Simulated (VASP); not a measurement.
Input of a VASP 6.6.1 run:

The input INCAR:

```
  PREC = Accurate
  ENCUT = 600
  EDIFF = 1E-8
  ISMEAR = -1
  SIGMA = 0.08
  LREAL = False
  LASPH = True
  NELM = 120
  ALGO = Normal
  ISIF = 3
  LWAVE = False
  LCHARG = True
  GGA = CA
  IBRION = 6
  NFREE = 2
  POTIM = 0.015
  NSW = 1
  GGA_COMPAT = False
```

KPOINTS

```
regular mesh
0
Gamma
  20 20 12
```

The input POSCAR:

```
Re
1.0
    2.7338061878      0.0000000000      0.0000000000
   -1.3669030939      2.3675456076      0.0000000000
    0.0000000000      0.0000000000      4.4080131281
Re
2
Direct
    0.3333333333      0.6666666667      0.2500000000
    0.6666666667      0.3333333333      0.7500000000
```

Potentials or basis: VASP PAW LDA potentials, release 64 (Re).

Command:

```console
$ cat potpaw_LDA.64/Re/POTCAR > POTCAR
$ mpirun -np 1 vasp_std > vasp.out
```

Problem. Estimate the Voigt bulk modulus.

Solution. 429 GPa.

Problem. Predict the highest phonon frequency at Γ.

Solution. 120 cm⁻¹.

Elastic tensor in Voigt notation (GPa, in the Cartesian axes of the cell as first typed):
```
699 318 267   0   0   0
318 699 267   0   0   0
267 267 758   0   0   0
  0   0   0 180   0   0
  0   0   0   0 180   0
  0   0   0   0   0 191
```

Pressure term: the cell is under a pressure of 3.7 GPa, the mean of the first three numbers on OUTCAR's first "in kB" line. By the convention of its IBRION = 6 tables, VASP leaves the pressure out of the nine constants of the upper-left block (C11, C12, …, C33). The slopes of stress against strain, which give the moduli and decide stability, include it. So 3.7 GPa was added to those nine, and the others, such as C44, are unchanged. That makes C11 699 GPa in place of 696, and the Voigt bulk modulus 429 GPa in place of 425.

Caveat: the cell is under stress, which shifts elastic constants.

The LDA elastic-constant run behind this (2 atoms in its input) took 86 min on one MPI rank of virtual AMD Turin. The host was shared with other jobs, which can slow a run.
